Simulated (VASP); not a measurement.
# HfB2S3 (P-6m2) in VASP: single point with PBE

Aim: the single point of HfB2S3 with PBE.

Program: VASP 6.6.1. These are calculated values, not measurements. Logs are shortened: lines on timing, memory, paths and dates and some standing lists are left out, and cuts for length are marked.

## 1. The cell of the first run

The structure is hexagonal, space group P-6m2 (No. 187). The conventional cell has a = 3.742 Å, b = 3.742 Å, c = 9.816 Å, α = 90.00°, β = 90.00°, γ = 120.00°. Hf (site symmetry -6m2) has 2 S at 2.36 Å within 3.1 Å. B (site symmetry 3m) has 1 B at 1.59 Å and 1 S at 1.75 Å within 2.1 Å. S (site symmetry -6m2) has 6 B at 2.30 Å within 3.0 Å. S (site symmetry 3m) has 1 B at 1.75 Å and 1 Hf at 2.36 Å within 2.4 Å.

## 2. Single point, PBE

INCAR

```
SYSTEM = HfB2S3
PREC = Accurate
ENCUT = 500
EDIFF = 1E-6
ISMEAR = 0
SIGMA = 0.1
LREAL = .FALSE.
LASPH = .TRUE.
NELM = 120
ALGO = Normal
ISIF = 2
LWAVE = .FALSE.
LCHARG = .FALSE.
GGA = PE
NBANDS = 26
GGA_COMPAT = .FALSE.
```

KPOINTS

```
Automatic mesh
0
G
  6 6 2
  0 0 0
```

POSCAR

```
HfB2S3
1.0
    3.7415763986      0.0000000000      0.0000000000
   -1.8707881993      3.2403002114      0.0000000000
    0.0000000000      0.0000000000      9.8157884635
Hf B S
1 2 3
Direct
    0.3333333333      0.6666666667      0.5000000000
    0.3333333333      0.6666666667      0.0811552720
    0.3333333333      0.6666666667      0.9188447280
    0.0000000000      0.0000000000      0.0000000000
    0.3333333333      0.6666666667      0.2591972771
    0.3333333333      0.6666666667      0.7408027229
```

Potentials or basis: VASP PAW PBE potentials, release 64 (Hf_pv, B, S).

Command:

```console
cat potpaw_PBE.64/Hf_pv/POTCAR potpaw_PBE.64/B/POTCAR potpaw_PBE.64/S/POTCAR > POTCAR
mpirun -np 1 vasp_std > vasp.out
```

OUTCAR:

```text
SYSTEM = HfB2S3
   PREC = Accurate
   ENCUT = 500
   EDIFF = 1E-6
   ISMEAR = 0
   LREAL = .FALSE.
   LASPH = .TRUE.
   NELM = 120
   ISIF = 2
   GGA = PE

 ion  position               nearest neighbor table
   1  0.333  0.667  0.500-   5 2.36   6 2.36
   2  0.333  0.667  0.081-   3 1.59   5 1.75   4 2.30   4 2.30   4 2.30
   3  0.333  0.667  0.919-   2 1.59   6 1.75   4 2.30   4 2.30   4 2.30
   4  0.000  0.000  0.000-   2 2.30   3 2.30   2 2.30   3 2.30   2 2.30   3 2.30
   5  0.333  0.667  0.259-   2 1.75   1 2.36
   6  0.333  0.667  0.741-   3 1.75   1 2.36

  LATTYP: Found a hexagonal cell.
 ALAT       =     3.7415763986
 C/A-ratio  =     2.6234365994

  Lattice vectors:

 A1 = (   3.7415763986,   0.0000000000,   0.0000000000)
 A2 = (  -1.8707881993,   3.2403002114,   0.0000000000)
 A3 = (   0.0000000000,   0.0000000000,   9.8157884635)

Analysis of symmetry for initial positions (statically):
=====================================================================
 Subroutine PRICEL returns:
 Original cell was already a primitive cell.

 Routine SETGRP: Setting up the symmetry group for a
 hexagonal supercell.

 Subroutine GETGRP returns: Found 12 space group operations
 (whereof 12 operations were pure point group operations)
 out of a pool of 24 trial point group operations.

The static configuration has the point symmetry D_3h.

Analysis of symmetry for dynamics (positions and initial velocities):
=====================================================================
 Subroutine PRICEL returns:
 Original cell was already a primitive cell.

 Routine SETGRP: Setting up the symmetry group for a
 hexagonal supercell.

 Subroutine GETGRP returns: Found 12 space group operations
 (whereof 12 operations were pure point group operations)
 out of a pool of 24 trial point group operations.

The dynamic configuration has the point symmetry D_3h.

 Subroutine INISYM returns: Found 12 space group operations
 (whereof 12 operations are pure point group operations),
 and found     1 'primitive' translations

----------------------------------------------------------------------------------------

                                     Primitive cell

  volume of cell :     119.0050

  direct lattice vectors                    reciprocal lattice vectors
     3.741576399  0.000000000  0.000000000     0.267267027  0.154306690  0.000000000
    -1.870788199  3.240300211  0.000000000     0.000000000  0.308613380  0.000000000
     0.000000000  0.000000000  9.815788464     0.000000000  0.000000000  0.101876686

  length of vectors
     3.741576399  3.741576399  9.815788464     0.308613380  0.308613380  0.101876686

  position of ions in fractional coordinates (direct lattice)
     0.333333333  0.666666667  0.500000000
     0.333333333  0.666666667  0.081155272
     0.333333333  0.666666667  0.918844728
     0.000000000  0.000000000  0.000000000
     0.333333333  0.666666667  0.259197277
     0.333333333  0.666666667  0.740802723

  ion indices of the primitive-cell ions
   primitive index   ion index
                 1           1
                 2           2
                 3           3
                 4           4
                 5           5
                 6           6

----------------------------------------------------------------------------------------

 KPOINTS: Automatic mesh

Automatic generation of k-mesh.
 Grid dimensions read from file:
 generate k-points for:    6    6    2

 Generating k-lattice:

  Cartesian coordinates                     Fractional coordinates (reciprocal lattice)
     0.044544504  0.025717782  0.000000000     0.166666667 -0.000000000  0.000000000
     0.000000000  0.051435563  0.000000000     0.000000000  0.166666667  0.000000000
     0.000000000  0.000000000  0.050938343     0.000000000  0.000000000  0.500000000

  Length of vectors
     0.051435563  0.051435563  0.050938343

  Shift w.r.t. Gamma in fractional coordinates (k-lattice)
     0.000000000  0.000000000  0.000000000

 Subroutine IBZKPT returns following result:
 ===========================================

 Found     14 irreducible k-points:

 Following reciprocal coordinates:
            Coordinates               Weight
  0.000000  0.000000  0.000000      1.000000
  0.166667 -0.000000  0.000000      6.000000
  0.333333 -0.000000  0.000000      6.000000
  0.500000 -0.000000  0.000000      3.000000
  0.166667  0.166667  0.000000      6.000000
  0.333333  0.166667  0.000000     12.000000
  0.333333  0.333333  0.000000      2.000000
  0.000000  0.000000  0.500000      1.000000
  0.166667 -0.000000  0.500000      6.000000
  0.333333 -0.000000  0.500000      6.000000
  0.500000 -0.000000  0.500000      3.000000
  0.166667  0.166667  0.500000      6.000000
  0.333333  0.166667  0.500000     12.000000
  0.333333  0.333333  0.500000      2.000000
   k-points           NKPTS =     14   k-points in BZ     NKDIM =     14   number of bands    NBANDS=     26
   number of dos      NEDOS =    301   number of ions     NIONS =      6
   total plane-waves  NPLWV =  56448
   dimension x,y,z NGX =    28 NGY =   28 NGZ =   72
   dimension x,y,z NGXF=    56 NGYF=   56 NGZF=  144
   ions per type =               1   2   3
   NGX,Y,Z   is equivalent  to a cutoff of  12.44, 12.44, 12.19 a.u.
   NGXF,Y,Z  is equivalent  to a cutoff of  24.88, 24.88, 24.39 a.u.
 SYSTEM =  HfB2S3
   PREC   = accura    normal or accurate (medium, high low for compatibility)
   ISTART =      0    job   : 0-new  1-cont  2-samecut
   ICHARG =      2    charge: 1-file 2-atom 10-const
   ISPIN  =      1    spin polarized calculation?
   LNONCOLLINEAR =      F non collinear calculations
   LSORBIT =      F    spin-orbit coupling
   LASPH  =      T    aspherical Exc in radial PAW
   ENCUT  =  500.0 eV  36.75 Ry    6.06 a.u.   6.82  6.82 17.90*2*pi/ulx,y,z
   NELM   =    120;   NELMIN=  2; NELMDL= -5     # of ELM steps
   EDIFF  = 0.1E-05   stopping-criterion for ELM
   LREAL  =      F    real-space projection
   EDIFFG = 0.1E-04   stopping-criterion for IOM
   NSW    =      0    number of steps for IOM
   IBRION =     -1    ionic relax: 0-MD 1-quasi-New 2-CG
   NFREE  =      0    steps in history (QN), initial steepest desc. (CG)
   ISIF   =      2    stress and relaxation
   ISYM   =      2    0-nonsym 1-usesym 2-fastsym
   POTIM  = 0.5000    time-step for ionic-motion
   TEBEG  =    0.0;   TEEND  =   0.0 temperature during run
   PSTRESS=    0.0 pullay stress
   NELECT =      34.0000    total number of electrons
   NUPDOWN=      -1.0000    fix difference up-down
   EMIN   =  10.00;   EMAX   =-10.00  energy-range for DOS
   EFERMI =   0.00;   METHOD = LEGACY
   ISMEAR =     0;   SIGMA  =   0.10  broadening in eV -4-tet -1-fermi 0-gaus
   EFERMI_NEDOS =   21; number of points for ismear=-14 and -15
   IALGO  =     38    algorithm
   IMIX   =      4    mixing-type and parameters
     AMIX     =   0.40;   BMIX     =  1.00
     AMIX_MAG =   1.60;   BMIX_MAG =  1.00
  volume/ion in A,a.u.               =      19.83       133.85
  Fermi-wavevector in a.u.,A,eV,Ry     =   1.078233  2.037566 15.817960  1.162587
  Thomas-Fermi vector in A             =   2.214167
   LORBIT       =      0    0 simple, 1 ext, 2 COOP (PROOUT), +10 PAW based schemes
   GGA     = PE    functional components
   LHFCALC =     F    Hartree Fock is set to
   AEXX    =    0.0000 exact exchange contribution
   IVDW    =     0    specifies the selected vdW correction
   LEPSILON=     F    determine dielectric tensor
   LRPA    =     F    only Hartree local field effects (RPA)
 non-spin polarized calculation
 Gauss-broadening in eV      SIGMA  =   0.10
  energy-cutoff  :      500.00
  volume of cell :      119.00
 maximum number of plane-waves:      3034
 NGX is ok and might be reduce to    28

 number of electron      34.0000001 magnetization

 Free energy of the ion-electron system (eV)
  ---------------------------------------------------
  ext. energy  EPLUGINS =         0.00000000
  ---------------------------------------------------
  free energy    TOTEN  =       -33.75314092 eV

  energy without entropy =      -33.74209209  energy(sigma->0) =      -33.74761651

 E-fermi :   3.8931     XC(G=0):  -9.3412

 val. band max:        3.8908292419   @ k =   0.1667   0.1667   0.5000
 cond. band min:       3.9444172770   @ k =   0.1667   0.1667   0.0000
 fundamental gap:      0.0535880351
 Fermi energy:         3.8930550977

 k-point     1 :       0.0000    0.0000    0.0000
  band No.  band energies     occupation
      1     -28.3360      2.00000
      2     -28.0897      2.00000
      3     -28.0897      2.00000
      4     -12.1352      2.00000
      5     -10.4232      2.00000
      6      -9.9228      2.00000
[... 18 lines left out ...]
     25       8.7941      0.00000
     26       8.9002      0.00000

 k-point     2 :       0.1667   -0.0000    0.0000
  band No.  band energies     occupation
      1     -28.3331      2.00000
      2     -28.1135      2.00000
      3     -28.0957      2.00000
      4     -11.8889      2.00000
      5     -10.3152      2.00000
      6      -9.8502      2.00000
[... 18 lines left out ...]
     25       8.3739      0.00000
     26       8.7268      0.00000

 k-point     3 :       0.3333   -0.0000    0.0000
  band No.  band energies     occupation
      1     -28.3271      2.00000
      2     -28.1607      2.00000
      3     -28.1076      2.00000
      4     -11.2378      2.00000
      5     -10.0814      2.00000
      6      -9.7613      2.00000
[... 282 lines left out ...]
 k-point    13 :       0.3333    0.1667    0.5000
  band No.  band energies     occupation
      1     -28.3241      2.00000
      2     -28.1722      2.00000
      3     -28.1256      2.00000
      4     -10.6515      2.00000
      5     -10.2229      2.00000
      6      -9.6540      2.00000
[... 18 lines left out ...]
     25       8.2092      0.00000
     26       9.2777      0.00000

 k-point    14 :       0.3333    0.3333    0.5000
  band No.  band energies     occupation
      1     -28.3227      2.00000
      2     -28.1563      2.00000
      3     -28.1563      2.00000
      4     -10.1598      2.00000
      5     -10.0835      2.00000
      6      -9.9998      2.00000
[... 18 lines left out ...]
     25       8.8360      0.00000
     26       9.8428      0.00000

------------------------ aborting loop because EDIFF is reached ----------------------------------------

  FORCE on cell =-STRESS in cart. coord.  units (eV):
  Direction    XX          YY          ZZ          XY          YZ          ZX
  --------------------------------------------------------------------------------------
  -------------------------------------------------------------------------------------
  Total        0.0674642      0.0674642     -0.3726460      0.0000000      0.0000000      0.0000000
  in kB        0.9082786      0.9082786     -5.0169760      0.0000000      0.0000000      0.0000000
  external PRESSURE =      -1.0668062 kB  Pullay stress =       0.0000000 kB

 VOLUME and BASIS-vectors are now :
 -----------------------------------------------------------------------------
  energy-cutoff  :      500.00
  volume of cell :      119.00
      direct lattice vectors                 reciprocal lattice vectors
     3.741576399  0.000000000  0.000000000     0.267267027  0.154306690  0.000000000
    -1.870788199  3.240300211  0.000000000     0.000000000  0.308613380  0.000000000
     0.000000000  0.000000000  9.815788464     0.000000000  0.000000000  0.101876686

 POSITION                                       TOTAL-FORCE (eV/Angst)
 -----------------------------------------------------------------------------------
     -0.00000      2.16020      4.90789        -0.000000      0.000000      0.000000
     -0.00000      2.16020      0.79660        -0.000000     -0.000000      0.046614
     -0.00000      2.16020      9.01919        -0.000000      0.000000     -0.046614
      0.00000      0.00000      0.00000        -0.000000     -0.000000      0.000000
     -0.00000      2.16020      2.54423         0.000000      0.000000     -0.003496
     -0.00000      2.16020      7.27156         0.000000     -0.000000      0.003496
 -----------------------------------------------------------------------------------
    total drift:                                0.000000     -0.000000     -0.000000

  FREE ENERGIE OF THE ION-ELECTRON SYSTEM (eV)
  ---------------------------------------------------
  free  energy   TOTEN  =       -33.7531409241 eV

  energy  without entropy=      -33.7420920893  energy(sigma->0) =      -33.74761651
```

Wall time 65 s (1 thread of Intel Xeon (Emerald Rapids), shared host); peak memory 0.23 GiB.

What came out:

| Property | Result |
| --- | --- |
| Free energy | -33.7531 eV |
| Pressure | -0.1 GPa |
| Largest force | 0.047 eV/Å |
| Band gap on the k mesh | zero (bands 17 and 18 overlap by 0.31 eV) |

Forces in eV/Å, atoms in the order of the input:
```
Hf   0.000  0.000  0.000
B    0.000  0.000  0.047
B    0.000  0.000 -0.047
S    0.000  0.000  0.000
S    0.000  0.000 -0.003
S    0.000  0.000  0.003
```

Caveat: spin-orbit coupling is left out, which moves the levels of the heavy elements.

The gap in the log of VASP goes by the Fermi energy; the results here count the filled bands.